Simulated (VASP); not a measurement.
A run of VASP 6.6.1 is set up as follows.

The input INCAR:

```
PREC = Accurate
ENCUT = 520
EDIFF = 1E-6
ISMEAR = -1
SIGMA = 0.05
LREAL = False
LASPH = True
NELM = 100
ALGO = Normal
ISIF = 2
LWAVE = False
LCHARG = False
GGA = PE
IVDW = 13
NBANDS = 35
```

Contents of KPOINTS:

```
Automatic mesh
0
Gamma
  10 10 3
```

The input POSCAR:

```
MoS2
1.0
    3.2107021507      0.0000000000      0.0000000000
   -1.6053510754      2.7805496265      0.0000000000
    0.0000000000      0.0000000000     12.4861764927
Mo S
2 4
Direct
    0.6666666667      0.3333333333      0.7500000000
    0.3333333333      0.6666666667      0.2500000000
    0.6666666667      0.3333333333      0.3770000000
    0.3333333333      0.6666666667      0.8770000000
    0.6666666667      0.3333333333      0.1230000000
    0.3333333333      0.6666666667      0.6230000000
```

Potentials or basis: VASP PAW PBE potentials, release 64 (Mo_sv, S).

The run is started by

```sh
$ cat potpaw_PBE.64/Mo_sv/POTCAR potpaw_PBE.64/S/POTCAR > POTCAR
$ mpirun -np 1 vasp_std > vasp.out
```

**Question.** What does it give for the largest force?

**Answer.** 0.680 eV/Å.

**Question.** Estimate the pressure.

**Answer.** -6.9 GPa.

Stress tensor (GPa, compression positive):
```
-6.81  0.00  0.00
 0.00 -6.81  0.00
 0.00  0.00 -7.18
```

Caveat: the cell stands under tension.

Run time: the PBE+D4 single point behind this (6 atoms in its input) needed 65 s (wall time) on one MPI rank of AMD EPYC 9R45 (Zen 5). The host was shared with other jobs, which can slow a run.
